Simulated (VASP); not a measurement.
A run of VASP 6.6.1 is set up as follows.

File INCAR:

```
SYSTEM = Li2Se
PREC = Accurate
ENCUT = 650
EDIFF = 1E-6
ISMEAR = -1
SIGMA = 0.02
LREAL = .False.
LASPH = .True.
NELM = 120
ALGO = Normal
ISIF = 2
LWAVE = .False.
LCHARG = .True.
GGA = PE
LELF = .True.
LVHAR = .True.
NBANDS = 66
GGA_COMPAT = .False.
```

File KPOINTS:

```
Automatic mesh
0
Gamma
  2 2 2
  0 0 0
```

POSCAR

```
Li2Se
1.0
    0.0000000000      5.9869177322      5.9869177322
    5.9869177322      0.0000000000      5.9869177322
    5.9869177322      5.9869177322      0.0000000000
Li Se
16 8
Direct
    0.1346211917      0.1221119168      0.1206084721
    0.3793952250      0.3778582070      0.3659560893
    0.1147010917      0.1151689452      0.6271350581
    0.3865416402      0.3602002059      0.8706625401
    0.1252134293      0.6221447607      0.1176210417
    0.3800134062      0.8785806379      0.3732344589
    0.1191479542      0.6283281595      0.6181447893
    0.3695252046      0.8664222947      0.8875149514
    0.6239695728      0.1201173178      0.1370965055
    0.8722560145      0.3689953827      0.3821445529
    0.6315930282      0.1290877100      0.6180553443
    0.8780367854      0.3750555963      0.8729044282
    0.6275174753      0.6195898567      0.1285203062
    0.8932005982      0.8630673965      0.3710357482
    0.6375172786      0.6219548466      0.6203074213
    0.8830606560      0.8645680017      0.8771845104
   -0.0027651958      0.0006908396     -0.0004954135
   -0.0016221202      0.0020136405      0.5008527984
   -0.0003046643      0.5014780784     -0.0004822181
    0.0013618026      0.4997003690      0.4994867365
    0.5013466251      0.0009742910      0.0000973790
    0.4957315488      0.0003213674      0.5028617620
    0.4995019363      0.5005024512     -0.0016980357
    0.5018017007      0.5001848420      0.5004203555
```

Potentials or basis: VASP PAW PBE potentials, release 64 (Li_sv, Se).

Command:

```console
$ cat potpaw_PBE.64/Li_sv/POTCAR potpaw_PBE.64/Se/POTCAR > POTCAR
$ mpirun -np 1 vasp_std > vasp.out
```

(1) Estimate the largest force.

(2) Predict the pressure.

Results:

(1) 0.424 eV/Å.

(2) 0.4 GPa.

Caveat: the k points lie up to 0.45 Å⁻¹ apart; the atoms stand as in a frame of molecular dynamics.

Run time: the PBE single point behind this (24 atoms in its input) took 6.9 min of wall time on one MPI rank of AMD EPYC 9R45 (Zen 5). The host was shared, so the time is rough.
